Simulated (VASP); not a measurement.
# ZrIn (P4/mmm) in VASP: electric field gradients with LDA+U

Aim: the electric field gradients of ZrIn with LDA+U.

Everything below comes from runs of VASP 6.6.1. Logs are shortened: lines on timing, memory, paths and dates and some standing lists are left out, and cuts for length are marked.

## 1. The cell of the first run

Symmetry: P4/mmm, No. 123, tetragonal system. The conventional cell has a = 2.498 Å, b = 2.498 Å, c = 3.873 Å, α = 90.00°, β = 90.00°, γ = 90.00°. Zr (site symmetry 4/mmm) has 4 Zr at 2.50 Å and 8 In at 2.62 Å within 3.3 Å. In (site symmetry 4/mmm) has 4 In at 2.50 Å and 8 Zr at 2.62 Å within 3.3 Å.

## 2. Electric field gradients, LDA+U

Contents of INCAR:

```
SYSTEM = ZrIn
ALGO = Normal
EDIFF = 1E-8
ENCUT = 400
GGA_COMPAT = .False.
ISIF = 2
ISMEAR = -1
LASPH = .True.
LCHARG = .False.
LDAU = .True.
LDAUJ = 0 0
LDAUL = 2 -1
LDAUPRINT = 1
LDAUTYPE = 2
LDAUU = 3 0
LEFG = .True.
LMAXMIX = 4
LREAL = .False.
LWAVE = .False.
NBANDS = 20
NELM = 200
PREC = Accurate
SIGMA = 0.05
```

Contents of KPOINTS:

```
k-points
0
Gamma
  12 12 8
  0 0 0
```

Contents of POSCAR:

```
ZrIn
1.0
    2.4978483375      0.0000000000      0.0000000000
    0.0000000000      2.4978483375      0.0000000000
    0.0000000000      0.0000000000      3.8728389752
Zr In
1 1
Direct
    0.0000000000      0.0000000000      0.0000000000
    0.5000000000      0.5000000000      0.5000000000
```

Potentials or basis: VASP PAW LDA potentials, release 64 (Zr_sv, In_d).

Command:

```bash
cat potpaw_LDA.64/Zr_sv/POTCAR potpaw_LDA.64/In_d/POTCAR > POTCAR
mpirun -np 1 vasp_std > vasp.out
```

OUTCAR:

```text
SYSTEM = ZrIn
   EDIFF = 1E-8
   ENCUT = 400
   ISIF = 2
   ISMEAR = -1
   LASPH = .True.
   LREAL = .False.
   NELM = 200
   PREC = Accurate

 ion  position               nearest neighbor table
   1  0.000  0.000  0.000-   2 2.62   2 2.62   2 2.62   2 2.62   2 2.62   2 2.62   2 2.62   2 2.62

   2  0.500  0.500  0.500-   1 2.62   1 2.62   1 2.62   1 2.62   1 2.62   1 2.62   1 2.62   1 2.62

  LATTYP: Found a simple tetragonal cell.
 ALAT       =     2.4978483375
 C/A-ratio  =     1.5504700254

  Lattice vectors:

 A1 = (   2.4978483375,   0.0000000000,   0.0000000000)
 A2 = (   0.0000000000,   2.4978483375,   0.0000000000)
 A3 = (   0.0000000000,   0.0000000000,   3.8728389752)

Analysis of symmetry for initial positions (statically):
=====================================================================
 Subroutine PRICEL returns:
 Original cell was already a primitive cell.

 Routine SETGRP: Setting up the symmetry group for a
 simple tetragonal supercell.

 Subroutine GETGRP returns: Found 16 space group operations
 (whereof 16 operations were pure point group operations)
 out of a pool of 16 trial point group operations.

The static configuration has the point symmetry D_4h.

Analysis of symmetry for dynamics (positions and initial velocities):
=====================================================================
 Subroutine PRICEL returns:
 Original cell was already a primitive cell.

 Routine SETGRP: Setting up the symmetry group for a
 simple tetragonal supercell.

 Subroutine GETGRP returns: Found 16 space group operations
 (whereof 16 operations were pure point group operations)
 out of a pool of 16 trial point group operations.

The dynamic configuration has the point symmetry D_4h.

 Subroutine INISYM returns: Found 16 space group operations
 (whereof 16 operations are pure point group operations),
 and found     1 'primitive' translations

----------------------------------------------------------------------------------------

                                     Primitive cell

  volume of cell :      24.1636

  direct lattice vectors                    reciprocal lattice vectors
     2.497848337  0.000000000  0.000000000     0.400344563  0.000000000  0.000000000
     0.000000000  2.497848337  0.000000000     0.000000000  0.400344563  0.000000000
     0.000000000  0.000000000  3.872838975     0.000000000  0.000000000  0.258208515

  length of vectors
     2.497848337  2.497848337  3.872838975     0.400344563  0.400344563  0.258208515

  position of ions in fractional coordinates (direct lattice)
     0.000000000  0.000000000  0.000000000
     0.500000000  0.500000000  0.500000000

  ion indices of the primitive-cell ions
   primitive index   ion index
                 1           1
                 2           2

----------------------------------------------------------------------------------------

 KPOINTS: k-points

Automatic generation of k-mesh.
 Grid dimensions read from file:
 generate k-points for:   12   12    8

 Generating k-lattice:

  Cartesian coordinates                     Fractional coordinates (reciprocal lattice)
     0.033362047  0.000000000  0.000000000     0.083333333  0.000000000  0.000000000
     0.000000000  0.033362047  0.000000000     0.000000000  0.083333333  0.000000000
     0.000000000  0.000000000  0.032276064     0.000000000  0.000000000  0.125000000

  Length of vectors
     0.033362047  0.033362047  0.032276064

[... 70 lines left out ...]
   IALGO  =     38    algorithm
   IMIX   =      4    mixing-type and parameters
     AMIX     =   0.40;   BMIX     =  1.00
     AMIX_MAG =   1.60;   BMIX_MAG =  1.00
  volume/ion in A,a.u.               =      12.08        81.53
  Fermi-wavevector in a.u.,A,eV,Ry     =   1.655774  3.128959 37.301549  2.741587
  Thomas-Fermi vector in A             =   2.743812
   LORBIT       =      0    0 simple, 1 ext, 2 COOP (PROOUT), +10 PAW based schemes
 LDA+U is selected, type is set to LDAUTYPE =  2
   angular momentum for each species LDAUL =     2   -1
   U (eV)           for each species LDAUU =   3.0  0.0
   J (eV)           for each species LDAUJ =   0.0  0.0
   GGA     = CA    functional components
   LHFCALC =     F    Hartree Fock is set to
   AEXX    =    0.0000 exact exchange contribution
   IVDW    =     0    specifies the selected vdW correction
   LEPSILON=     F    determine dielectric tensor
   LRPA    =     F    only Hartree local field effects (RPA)
 non-spin polarized calculation
  energy-cutoff  :      400.00
  volume of cell :       24.16
 maximum number of plane-waves:       460
   NGX =  9   NGY =  9   NGZ = 13

atom =   1  type =  1  l = 2

 onsite density matrix

spin component  1

  0.2299 -0.0000  0.0000 -0.0000  0.0000
 -0.0000  0.2444  0.0000  0.0000  0.0000
  0.0000  0.0000  0.2840  0.0000  0.0000
 -0.0000  0.0000  0.0000  0.2444  0.0000
  0.0000  0.0000  0.0000  0.0000  0.3591

spin component  2

  0.2299 -0.0000  0.0000 -0.0000  0.0000
 -0.0000  0.2444  0.0000  0.0000  0.0000
  0.0000  0.0000  0.2840  0.0000  0.0000
 -0.0000  0.0000  0.0000  0.2444  0.0000
  0.0000  0.0000  0.0000  0.0000  0.3591

 occupancies and eigenvectors

  o =  0.2299  v =  1.0000  0.0000  0.0000  0.0000  0.0000  0.0000  0.0000  0.0000  0.0000  0.0000      0.0000  0.0000  0.0000  0.0000  0.0000  0.0000  0.0000  0.0000  0.0000  0.0000
  o =  0.2299  v =  0.0000  0.0000  0.0000  0.0000  0.0000  1.0000  0.0000  0.0000  0.0000  0.0000      0.0000  0.0000  0.0000  0.0000  0.0000  0.0000  0.0000  0.0000  0.0000  0.0000
  o =  0.2444  v =  0.0000 -0.7319 -0.0000  0.6815 -0.0000  0.0000  0.0000  0.0000  0.0000  0.0000      0.0000  0.0000  0.0000  0.0000  0.0000  0.0000  0.0000  0.0000  0.0000  0.0000
  o =  0.2444  v =  0.0000  0.0000  0.0000  0.0000  0.0000  0.0000 -0.7319 -0.0000  0.6815 -0.0000      0.0000  0.0000  0.0000  0.0000  0.0000  0.0000  0.0000  0.0000  0.0000  0.0000
  o =  0.2444  v =  0.0000  0.0000  0.0000  0.0000  0.0000  0.0000  0.6815 -0.0000  0.7319  0.0000      0.0000  0.0000  0.0000  0.0000  0.0000  0.0000  0.0000  0.0000  0.0000  0.0000
  o =  0.2444  v =  0.0000  0.6815 -0.0000  0.7319  0.0000  0.0000  0.0000  0.0000  0.0000  0.0000      0.0000  0.0000  0.0000  0.0000  0.0000  0.0000  0.0000  0.0000  0.0000  0.0000
  o =  0.2840  v =  0.0000  0.0000  0.0000  0.0000  0.0000  0.0000  0.0000 -1.0000 -0.0000  0.0000      0.0000  0.0000  0.0000  0.0000  0.0000  0.0000  0.0000  0.0000  0.0000  0.0000
  o =  0.2840  v =  0.0000  0.0000 -1.0000 -0.0000  0.0000  0.0000  0.0000  0.0000  0.0000  0.0000      0.0000  0.0000  0.0000  0.0000  0.0000  0.0000  0.0000  0.0000  0.0000  0.0000
  o =  0.3591  v =  0.0000  0.0000  0.0000  0.0000  0.0000  0.0000 -0.0000  0.0000 -0.0000  1.0000      0.0000  0.0000  0.0000  0.0000  0.0000  0.0000  0.0000  0.0000  0.0000  0.0000
  o =  0.3591  v =  0.0000 -0.0000  0.0000 -0.0000  1.0000  0.0000  0.0000  0.0000  0.0000  0.0000      0.0000  0.0000  0.0000  0.0000  0.0000  0.0000  0.0000  0.0000  0.0000  0.0000

 number of electron      24.9999967 magnetization

 Free energy of the ion-electron system (eV)
  ---------------------------------------------------
  ext. energy  EPLUGINS =         0.00000000
  ---------------------------------------------------
  free energy    TOTEN  =        -4.00907098 eV

  energy without entropy =       -3.99911929  energy(sigma->0) =       -4.00409514

 E-fermi :  19.5565     XC(G=0): -14.7372

 val. band max:       19.5356406837   @ k =   0.0000   0.0000   0.0000
 cond. band min:      19.5664137523   @ k =   0.5000   0.5000   0.0000
 fundamental gap:      0.0307730686
 Fermi energy:        19.5564889449

 k-point     1 :       0.0000    0.0000    0.0000
  band No.  band energies     occupation
      1     -29.2605      2.00000
      2      -7.9712      2.00000
      3      -5.4070      2.00000
      4      -5.4070      2.00000
      5       1.3585      2.00000
      6       2.0423      2.00000
[... 541 lines left out ...]
     19      32.6966      0.00000
     20      33.3760      0.00000

 [... further k-points ...]
[... 5 lines left out ...]
  --------------------------------------------------------------------------------------
  -------------------------------------------------------------------------------------
  Total       30.7473450     30.7473450     30.1905353      0.0000000      0.0000000      0.0000000
  in kB     2038.7155293   2038.7155293   2001.7960342      0.0000000      0.0000000      0.0000000
  external PRESSURE =    2026.4090309 kB  Pullay stress =       0.0000000 kB

 VOLUME and BASIS-vectors are now :
 -----------------------------------------------------------------------------
  energy-cutoff  :      400.00
  volume of cell :       24.16
      direct lattice vectors                 reciprocal lattice vectors
     2.497848337  0.000000000  0.000000000     0.400344563  0.000000000  0.000000000
     0.000000000  2.497848337  0.000000000     0.000000000  0.400344563  0.000000000
     0.000000000  0.000000000  3.872838975     0.000000000  0.000000000  0.258208515

 POSITION                                       TOTAL-FORCE (eV/Angst)
 -----------------------------------------------------------------------------------
      0.00000      0.00000      0.00000         0.000000      0.000000      0.000000
      1.24892      1.24892      1.93642         0.000000      0.000000      0.000000
 -----------------------------------------------------------------------------------
    total drift:                                0.000000      0.000000      0.000000

  FREE ENERGIE OF THE ION-ELECTRON SYSTEM (eV)
  ---------------------------------------------------
  free  energy   TOTEN  =        -4.0090709827 eV

  energy  without entropy=       -3.9991192920  energy(sigma->0) =       -4.00409514

 Electric field gradients (V/A^2)
---------------------------------------------------------------------
 ion       V_xx      V_yy      V_zz      V_xy      V_xz      V_yz
---------------------------------------------------------------------
   1      33.707    33.707   -67.413     0.000     0.000     0.000
   2     116.465   116.465  -232.930     0.000     0.000    -0.000
---------------------------------------------------------------------

 Electric field gradients after diagonalization (V/A^2)
 (convention: |V_zz| > |V_xx| > |V_yy|)
----------------------------------------------------------------------
 ion       V_xx      V_yy      V_zz     asymmetry (V_yy - V_xx)/ V_zz
----------------------------------------------------------------------
   1      33.707    33.707   -67.413       0.000
   2     116.465   116.465  -232.930       0.000
----------------------------------------------------------------------

           NMR quadrupolar parameters

 Cq : quadrupolar parameter    Cq=e*Q*V_zz/h
 eta: asymmetry parameters     (V_yy - V_xx)/ V_zz
 Q  : nuclear electric quadrupole moment in mb (millibarn)
----------------------------------------------------------------------
 ion       Cq(MHz)       eta       Q (mb)
----------------------------------------------------------------------
   1      -0.163       0.000       1.000
   2      -0.563       0.000       1.000
----------------------------------------------------------------------
```

Wall time 53 s (1 thread of Intel Xeon 8481C, shared host); peak memory 0.15 GiB.

What came out:

- Free energy: -4.0091 eV
- Pressure: 202.6 GPa
- Band gap on the k mesh: zero (an odd number of electrons rules out a gap without spin polarisation)
- Largest electric field gradient by atom: Zr -67.4; In -232.9 V/Å²

Stress tensor (GPa, compression positive):
```
203.87   0.00   0.00
  0.00 203.87   0.00
  0.00   0.00 200.18
```

Levels at points of the mesh, in eV from the Fermi level:
| k point | band 10 | band 11 | band 12 | band 13 | band 14 | band 15 | band 16 | band 17 |
| --- | --- | --- | --- | --- | --- | --- | --- | --- |
| (0.00, 0.00, 0.00) | -12.89 | -3.12 | -2.88 | -0.02 | 5.55 | 5.55 | 9.25 | 10.43 |
| (0.50, 0.00, 0.00) | -7.39 | -5.29 | -4.47 | -1.72 | 2.91 | 5.81 | 8.12 | 10.52 |
| (0.50, 0.50, 0.00) | -5.90 | -0.95 | -0.95 | 0.01 | 0.01 | 1.44 | 5.00 | 8.72 |
| (0.00, 0.00, 0.50) | -9.83 | -6.21 | -3.45 | -1.57 | 3.29 | 3.29 | 9.12 | 11.09 |
| (0.50, 0.00, 0.50) | -7.70 | -4.49 | -1.35 | 0.61 | 3.13 | 3.68 | 6.20 | 7.65 |
| (0.50, 0.50, 0.50) | -6.57 | -5.23 | -5.23 | 2.10 | 3.13 | 6.72 | 7.55 | 7.55 |

Electric field gradients, principal values (V/Å²):
```
atom    least   middle  greatest (by size)
1 Zr   33.707   33.707             -67.413
2 In  116.465  116.465            -232.930
```

Eigenvalues of the final occupation matrices:
| site | spin | trace | eigenvalues |
| --- | --- | --- | --- |
| site 1 d | 1 | 1.36 | 0.23 0.24 0.24 0.28 0.36 |
| site 1 d | 2 | 1.36 | 0.23 0.24 0.24 0.28 0.36 |

Caveat: the cell stands under pressure; without QUAD_EFG the Cq values of the log hold for a quadrupole moment of 1 mb, not for the nuclei; spin-orbit coupling is left out, which moves the levels of the heavy elements; U without spin polarisation on a metal has little footing; the U is typed as a test and isn't derived for this compound.

The gap in the log of VASP goes by the Fermi energy; the results here count the filled bands.